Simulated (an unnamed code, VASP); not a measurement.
# F in VASP and in the unnamed code

INCAR

```
PREC = Accurate
ENCUT = 600
EDIFF = 1E-6
ISMEAR = -1
SIGMA = 0.05
LREAL = F
LASPH = T
NELM = 60
ALGO = Normal
ISIF = 3
LWAVE = F
LCHARG = F
GGA = PE
IBRION = 2
NSW = 60
EDIFFG = -0.005
```

File KPOINTS:

```
regular mesh
0
Gamma
  18 18 10
```

Contents of POSCAR:

```
F
1.0
    2.6463212685      0.0000000000      0.0000000000
   -1.3231606343      2.2917814451      0.0000000000
    0.0000000000      0.0000000000      4.2870404550
F
2
Direct
    0.3333333333      0.6666666667      0.2500000000
    0.6666666667      0.3333333333      0.7500000000
```

Input for the unnamed code:

```yaml
crystal:
  lattice:
    - [2.6463212685, 0.0, 0.0]
    - [-1.3231606343, 2.2917814451, 0.0]
    - [0.0, 0.0, 4.287040455]
  atoms:
    - { symbol: F, position: [0.3333333333, 0.6666666667, 0.25] }
    - { symbol: F, position: [0.6666666667, 0.3333333333, 0.75] }
kpoints:
  mp_grid: { grid: [18, 18, 10] }
scf:
  occupations: { method: fermi_dirac, width: 0.05 }
hamiltonian:
  xc: pbe
  pseudopotentials: { kind: paw }
output:
  forces: true
  stress: true
  write_density: true
  write_potential: true
  elf: true
  volumetric_format: npy
relax:
  f_tol: 0.005
  max_steps: 40
  cell: {}
```

Alike in both runs: task relaxation of cell and atoms; functional PBE; k mesh 18 × 18 × 10; occupations fermi-dirac, width 0.05 eV; no spin polarisation.

|  | VASP | unnamed code |
| --- | --- | --- |
| version | VASP 6.6.1 | unnamed code |
| potentials or method | VASP PAW PBE potentials, release 64 (F) | PAW with the unnamed code's default frozen-core files, scalar-relativistic |
| plane-wave cutoff (eV) | 600 | 420 |
| valence electrons in the cell | 14 | 14 |

|  | VASP | unnamed code | unnamed code less VASP |
| --- | --- | --- | --- |
| relaxed volume (Å³/atom) | 10.48 | 10.61 | +0.131 |
| relaxed length of the cell vector where the two differ most in proportion (Å) | 2.878 | 2.901 | +0.0231 |

Noted on VASP's run: the volume moved by over 15 %.

Time and hardware:

- unnamed code: 37 s of wall time on 1 thread of an AMD EPYC 7R13 (Zen 3), started by `dft run input.yaml --threads 1 --pin off --max-ram 2048MiB --backend cpu --events-out ev --progress --plain --runs-dir out`.

Each time is that of a single run on a host shared with other jobs, which can slow it. The unnamed code's time covers its whole relaxation, of 21 steps. The unnamed code was a development build.
